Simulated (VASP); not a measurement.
Here is a VASP 6.6.1 calculation.

File INCAR:

```
SYSTEM = MgSe
  PREC = Accurate
  ENCUT = 600
  EDIFF = 1E-6
  ISMEAR = 0
  SIGMA = 0.01
  LREAL = .False.
  LASPH = .True.
  NELM = 120
  ALGO = Normal
  ISIF = 2
  LWAVE = .False.
  LCHARG = .True.
  GGA = PE
  LELF = .True.
  LVHAR = .True.
  NBANDS = 11
  GGA_COMPAT = .False.
```

KPOINTS

```
Automatic mesh
0
Gamma
  6 6 6
  0 0 0
```

Contents of POSCAR:

```
MgSe
1.0
    0.0000000000      2.9735406511      2.9735406511
    2.9735406511      0.0000000000      2.9735406511
    2.9735406511      2.9735406511      0.0000000000
Mg Se
1 1
Direct
    0.0000000000      0.0000000000      0.0000000000
    0.2500000000      0.2500000000      0.2500000000
```

Potentials or basis: VASP PAW PBE potentials, release 64 (Mg, Se).

The run is started by

```console
$ cat potpaw_PBE.64/Mg/POTCAR potpaw_PBE.64/Se/POTCAR > POTCAR
$ mpirun -np 1 vasp_std > vasp.out
```

Predict the pressure.

1.1 GPa.

Estimate the band gap on the k mesh.

2.64 eV, direct.

The PBE single point behind this (2 atoms in its input) took 13 s of wall time on one MPI rank of AMD EPYC 7R43 (Zen 3). The host was shared with other jobs, which can slow a run.
